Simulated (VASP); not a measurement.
# Mg (P6/mmm) in VASP: single point with LDA

Aim: the single point of Mg with LDA.

All numbers are computed with VASP 6.6.1; they aren't measurements. Logs are shortened: lines on timing, memory, paths and dates and some standing lists are left out, and cuts for length are marked.

### 1 The cell of the first run

The structure is hexagonal, space group P6/mmm (No. 191). Conventional cell: a = 3.064 Å, b = 3.064 Å, c = 4.545 Å, α = 90.00°, β = 90.00°, γ = 120.00°. Mg (site symmetry 6/mmm) has 6 Mg at 3.06 Å within 4.0 Å.

This isn't the form of Mg at room conditions, which is hcp.

### 2 Single point, LDA

Contents of INCAR:

```
SYSTEM = Mg
PREC = Accurate ; ENCUT = 600
EDIFF = 1E-6 ; ISMEAR = 1
SIGMA = 0.1 ; LREAL = .False.
LASPH = .True. ; NELM = 120
ALGO = Normal ; ISIF = 2
LWAVE = .False. ; LCHARG = .False.
GGA = CA ; NBANDS = 7
GGA_COMPAT = .False.
```

Contents of KPOINTS:

```
Automatic mesh
0
Gamma
  11 11 7
  0 0 0
```

Contents of POSCAR:

```
Mg
1.0
    3.0637080400      0.0000000000      0.0000000000
   -1.5318540200      2.6532489900      0.0000000000
    0.0000000000      0.0000000000      4.5451640000
Mg
1
Direct
    0.0000000000      0.0000000000      0.5000000000
```

Potentials or basis: VASP PAW LDA potentials, release 64 (Mg).

On the command line:

```sh
cat potpaw_LDA.64/Mg/POTCAR > POTCAR
mpirun -np 1 vasp_std > vasp.out
```

OUTCAR:

```text
SYSTEM = Mg
   PREC = Accurate
   ENCUT = 600
   EDIFF = 1E-6
   ISMEAR = 1
   LREAL = .False.
   LASPH = .True.
   NELM = 120
   ISIF = 2
   GGA = CA

 ion  position               nearest neighbor table
   1  0.000  0.000  0.500-

  LATTYP: Found a hexagonal cell.
 ALAT       =     3.0637080400
 C/A-ratio  =     1.4835499795

  Lattice vectors:

 A1 = (   3.0637080400,   0.0000000000,   0.0000000000)
 A2 = (  -1.5318540200,   2.6532489900,   0.0000000000)
 A3 = (   0.0000000000,   0.0000000000,   4.5451640000)

Analysis of symmetry for initial positions (statically):
=====================================================================
 Subroutine PRICEL returns:
 Original cell was already a primitive cell.

 Routine SETGRP: Setting up the symmetry group for a
 hexagonal supercell.

 Subroutine GETGRP returns: Found 24 space group operations
 (whereof 24 operations were pure point group operations)
 out of a pool of 24 trial point group operations.

The static configuration has the point symmetry D_6h.

Analysis of symmetry for dynamics (positions and initial velocities):
=====================================================================
 Subroutine PRICEL returns:
 Original cell was already a primitive cell.

 Routine SETGRP: Setting up the symmetry group for a
 hexagonal supercell.

 Subroutine GETGRP returns: Found 24 space group operations
 (whereof 24 operations were pure point group operations)
 out of a pool of 24 trial point group operations.

The dynamic configuration has the point symmetry D_6h.

 Subroutine INISYM returns: Found 24 space group operations
 (whereof 24 operations are pure point group operations),
 and found     1 'primitive' translations

----------------------------------------------------------------------------------------

                                     Primitive cell

  volume of cell :      36.9466

  direct lattice vectors                    reciprocal lattice vectors
     3.063708040  0.000000000  0.000000000     0.326401859  0.188448201  0.000000000
    -1.531854020  2.653248990  0.000000000     0.000000000  0.376896403  0.000000000
     0.000000000  0.000000000  4.545164000     0.000000000  0.000000000  0.220014063

  length of vectors
     3.063708040  3.063708038  4.545164000     0.376896403  0.376896403  0.220014063

  position of ions in fractional coordinates (direct lattice)
     0.000000000  0.000000000  0.500000000

  ion indices of the primitive-cell ions
   primitive index   ion index
[... 73 lines left out ...]
   EDIFF  = 0.1E-05   stopping-criterion for ELM
   LREAL  =      F    real-space projection
   EDIFFG = 0.1E-04   stopping-criterion for IOM
   NSW    =      0    number of steps for IOM
   IBRION =     -1    ionic relax: 0-MD 1-quasi-New 2-CG
   NFREE  =      0    steps in history (QN), initial steepest desc. (CG)
   ISIF   =      2    stress and relaxation
   ISYM   =      2    0-nonsym 1-usesym 2-fastsym
   POTIM  = 0.5000    time-step for ionic-motion
   TEBEG  =    0.0;   TEEND  =   0.0 temperature during run
   PSTRESS=    0.0 pullay stress
   NELECT =       2.0000    total number of electrons
   NUPDOWN=      -1.0000    fix difference up-down
   EMIN   =  10.00;   EMAX   =-10.00  energy-range for DOS
   EFERMI =   0.00;   METHOD = LEGACY
   ISMEAR =     1;   SIGMA  =   0.10  broadening in eV -4-tet -1-fermi 0-gaus
   EFERMI_NEDOS =   21; number of points for ismear=-14 and -15
   IALGO  =     38    algorithm
   IMIX   =      4    mixing-type and parameters
     AMIX     =   0.40;   BMIX     =  1.00
     AMIX_MAG =   1.60;   BMIX_MAG =  1.00
  volume/ion in A,a.u.               =      36.95       249.33
  Fermi-wavevector in a.u.,A,eV,Ry     =   0.619289  1.170286  5.218087  0.383519
  Thomas-Fermi vector in A             =   1.678033
   LORBIT       =      0    0 simple, 1 ext, 2 COOP (PROOUT), +10 PAW based schemes
   GGA     = CA    functional components
   LHFCALC =     F    Hartree Fock is set to
   AEXX    =    0.0000 exact exchange contribution
   IVDW    =     0    specifies the selected vdW correction
   LEPSILON=     F    determine dielectric tensor
   LRPA    =     F    only Hartree local field effects (RPA)
 non-spin polarized calculation
 Methfessel and Paxton  Order N= 1 SIGMA  =   0.10
  energy-cutoff  :      600.00
  volume of cell :       36.95
 maximum number of plane-waves:      1248
   NGX = 13   NGY = 13   NGZ = 19

 number of electron       2.0000000 magnetization

 Free energy of the ion-electron system (eV)
  ---------------------------------------------------
  ext. energy  EPLUGINS =         0.00000000
  ---------------------------------------------------
  free energy    TOTEN  =        -1.27545484 eV

  energy without entropy =       -1.27554725  energy(sigma->0) =       -1.27548564

 E-fermi :   0.2029     XC(G=0):  -7.0000

 val. band max:        0.1647820316   @ k =   0.0909   0.0909   0.2857
 cond. band min:       0.2197233706   @ k =   0.4545   0.0909   0.2857
 fundamental gap:      0.0549413390
 Fermi energy:         0.2029341009

 k-point     1 :       0.0000    0.0000    0.0000
  band No.  band energies     occupation
      1      -5.0705      2.00000
      2       2.1054     -0.00000
      3       3.6040      0.00000
      4      13.5838      0.00000
      5      13.5838      0.00000
      6      14.8778      0.00000
      7      14.8778      0.00000
[... 221 lines left out ...]
 k-point    24 :       0.1818    0.0909    0.1429
  band No.  band energies     occupation
      1      -3.7411      2.00000
      2       2.1276     -0.00000
      3       6.0290      0.00000
      4       7.3258      0.00000
      5       9.4844      0.00000
      6      13.0094      0.00000
      7      14.4839      0.00000

 [... further k-points ...]

------------------------ aborting loop because EDIFF is reached ----------------------------------------

  FORCE on cell =-STRESS in cart. coord.  units (eV):
  Direction    XX          YY          ZZ          XY          YZ          ZX
  --------------------------------------------------------------------------------------
  -------------------------------------------------------------------------------------
  Total       -0.3240862     -0.3240862     -0.7352601      0.0000000     -0.0000000      0.0000000
  in kB      -14.0538793    -14.0538792    -31.8842806      0.0000000     -0.0000000      0.0000000
  external PRESSURE =     -19.9973464 kB  Pullay stress =       0.0000000 kB

 VOLUME and BASIS-vectors are now :
 -----------------------------------------------------------------------------
  energy-cutoff  :      600.00
  volume of cell :       36.95
      direct lattice vectors                 reciprocal lattice vectors
     3.063708040  0.000000000  0.000000000     0.326401859  0.188448201  0.000000000
    -1.531854020  2.653248990  0.000000000     0.000000000  0.376896403  0.000000000
     0.000000000  0.000000000  4.545164000     0.000000000  0.000000000  0.220014063

 POSITION                                       TOTAL-FORCE (eV/Angst)
 -----------------------------------------------------------------------------------
      0.00000      0.00000      2.27258         0.000000      0.000000      0.000000
 -----------------------------------------------------------------------------------
    total drift:                                0.000000      0.000000      0.000000

  FREE ENERGIE OF THE ION-ELECTRON SYSTEM (eV)
  ---------------------------------------------------
  free  energy   TOTEN  =        -1.2754548370 eV

  energy  without entropy=       -1.2755472461  energy(sigma->0) =       -1.27548564
```

OSZICAR:

```text
N       E                     dE             d eps       ncg     rms          rms(c)
DAV:   1    -0.180815733855E+00   -0.18082E+00   -0.63980E+02   896   0.205E+02
DAV:   2    -0.128940389525E+01   -0.11086E+01   -0.10600E+01  1176   0.123E+01
DAV:   3    -0.129707646690E+01   -0.76726E-02   -0.76465E-02  1197   0.126E+00
DAV:   4    -0.129709853054E+01   -0.22064E-04   -0.22063E-04  1253   0.582E-02
DAV:   5    -0.129709855622E+01   -0.25687E-07   -0.25691E-07  1190   0.166E-03    0.887E-01
DAV:   6    -0.128208056415E+01    0.15018E-01   -0.79182E-03   987   0.190E-01    0.531E-01
DAV:   7    -0.127550219578E+01    0.65784E-02   -0.11756E-02  1078   0.258E-01    0.713E-02
DAV:   8    -0.127548412876E+01    0.18067E-04   -0.17213E-04  1043   0.711E-02    0.201E-02
DAV:   9    -0.127545467853E+01    0.29450E-04   -0.12137E-04   966   0.235E-02    0.270E-03
DAV:  10    -0.127545483699E+01   -0.15845E-06   -0.14996E-06  1148   0.544E-03
   1 F= -.12754548E+01 E0= -.12754856E+01  d E =0.924091E-04
```

stdout:

```text
POSCAR found type information on POSCAR Mg
 POSCAR found :  1 types and       1 ions
 scaLAPACK will be used
 LDA part: xc-table for (Slater(with rela. corr.)+CA(PZ))
 , standard interpolation
 POSCAR, INCAR and KPOINTS ok, starting setup
 FFT: planning ... GRIDC
 FFT: planning ... GRID_SOFT
 FFT: planning ... GRID
 WAVECAR not read
 entering main loop
```

Run time: 4.1 s. Hardware: 1 thread of Intel Xeon 6975P-C (Granite Rapids), shared host; peak memory 0.14 GiB.

Results:

* Free energy: -1.2755 eV
* Pressure: -2.0 GPa
* Band gap on the k mesh: zero (bands 1 and 2 overlap by 2.53 eV)

Stress tensor (GPa, compression positive):
```
-1.41  0.00  0.00
 0.00 -1.41  0.00
 0.00  0.00 -3.19
```
